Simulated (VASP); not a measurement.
# HfB: single point with PBE

HfB:

```
CELL_PARAMETERS angstrom
0.00000 2.41809 2.41809
2.41809 0.00000 2.41809
2.41809 2.41809 0.00000
ATOMIC_POSITIONS crystal
Hf 0.50000 0.50000 0.50000
B 0.00000 0.00000 0.00000
```

```
Program             : VASP 6.6.1
Task                : single point
Functional          : PBE
Potentials or basis : VASP PAW PBE potentials, release 64 (Hf_pv, B)
Cutoff              : 520 eV
k mesh              : 16 × 16 × 16
Occupations         : fermi-dirac, width 0.15 eV
Spin                : no spin polarisation
```

```yaml
Pressure: 0.0 GPa
Band_gap_on_the_k_mesh: zero (an odd number of electrons rules out a gap without spin polarisation)
```

Levels at points of the mesh, in eV from the Fermi level:
| k point | band 3 | band 4 | band 5 | band 6 | band 7 | band 8 | band 9 | band 10 | band 11 | band 12 |
| --- | --- | --- | --- | --- | --- | --- | --- | --- | --- | --- |
| (0.00, 0.00, 0.00) | -29.07 | -9.16 | 2.00 | 2.00 | 2.00 | 3.52 | 3.52 | 3.52 | 3.66 | 3.66 |
| (0.50, 0.00, 0.00) | -29.12 | -4.65 | -4.53 | -1.19 | -1.19 | 5.60 | 5.60 | 6.42 | 7.65 | 12.57 |
| (0.50, 0.50, 0.00) | -29.23 | -6.41 | -1.30 | -0.82 | 1.89 | 1.89 | 5.34 | 6.72 | 6.72 | 7.64 |

Run time: 42 s on 1 thread of AMD EPYC 7R13 Processor (Zen 3), with other jobs on the host, peak memory 0.17 GiB.

Caveat: spin-orbit coupling is left out, which moves the levels of the heavy elements; an odd number of electrons without spin polarisation forces a metal; a magnetic or distorted state may lie lower.
